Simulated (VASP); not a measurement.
Write the native input for VASP 6.6.1 that does the following.

| Item | Value |
| --- | --- |
| Task | single point |
| Functional | r2SCAN |
| Dispersion | rVV10 |
| Potentials or basis | VASP PAW PBE potentials, release 64 (K_sv, Rb_sv, Cl) |
| Cutoff | 550 eV |
| k mesh | 6 × 6 × 2 |
| Occupations | fermi-dirac, width 0.03 eV |
| Spin | no spin polarisation |
| Dipole correction | no |
| Further INCAR settings | ALGO = Normal; EDIFF = 1e-06; NBANDS = 33 |

K2RbCl3:

```
K Rb Cl
1.0
     4.26022    0.00000    0.00070
     0.00000    4.01649    0.00000
    -0.00815    0.00000   11.91500
K Rb Cl
2 1 3
Direct
  0.83271 0.00000 0.03647
  0.33319 0.00000 0.34402
  0.33366 0.50000 0.66522
  0.33295 0.50000 0.14968
  0.83393 0.50000 0.84558
  0.83336 0.50000 0.45905
```

These files were run (other wordings do the same):

POSCAR

```
K2RbCl3
1.0
    4.2602177719      0.0000000000      0.0007039547
    0.0000000000      4.0164865015      0.0000000000
   -0.0081528163      0.0000000000     11.9150014624
K Rb Cl
2 1 3
Direct
   -0.1672944709      0.0000000000      0.0364688291
    0.3331894597      0.0000000000      0.3440175591
    1.3336594072      0.5000000000      0.6652151690
    0.3329508778      0.5000000000      0.1496766377
    0.8339347195      0.5000000000      0.8455768731
   -0.1666399934      0.5000000000      0.4590459321
```

INCAR.step1

```
  PREC = Accurate
  ENCUT = 550
  ISMEAR = -1
  SIGMA = 0.03
  LREAL = F
  LASPH = T
  NELM = 120
  NBANDS = 33
  GGA = PE
  ALGO = Normal
  EDIFF = 1E-5
  LWAVE = T
  LCHARG = F
  GGA_COMPAT = F
```

INCAR.step2

```
  PREC = Accurate
  ENCUT = 550
  EDIFF = 1E-6
  ISMEAR = -1
  SIGMA = 0.03
  LREAL = F
  LASPH = T
  NELM = 120
  ALGO = Normal
  ISIF = 2
  LWAVE = F
  LCHARG = T
  METAGGA = R2SCAN
  LMIXTAU = T
  LUSE_VDW = T
  IVDW_NL = 2
  BPARAM = 11.95
  CPARAM = 0.0093
  LELF = T
  LVHAR = T
  NBANDS = 33
  ISTART = 1
  GGA_COMPAT = F
```

KPOINTS

```
regular mesh
0
Gamma
  6 6 2
```

Potentials or basis: VASP PAW PBE potentials, release 64 (K_sv, Rb_sv, Cl).

The run is started by

```sh
$ cat potpaw_PBE.64/K_sv/POTCAR potpaw_PBE.64/Rb_sv/POTCAR potpaw_PBE.64/Cl/POTCAR > POTCAR
$ cp INCAR.step1 INCAR
$ mpirun -np 1 vasp_std > vasp.out
$ cp INCAR.step2 INCAR
$ mpirun -np 1 vasp_std > vasp.out
```

It gave:

- Pressure: 0.0 GPa
- Largest force: 0.007 eV/Å
- Band gap on the k mesh: 4.14 eV (least direct gap 4.19 eV)

Caveat: the PAW data sets were made with another functional, which shifts forces and pressure a little.

It took 16 min on 1 thread of Intel Xeon 8259CL (shared host), peak memory 0.89 GiB.
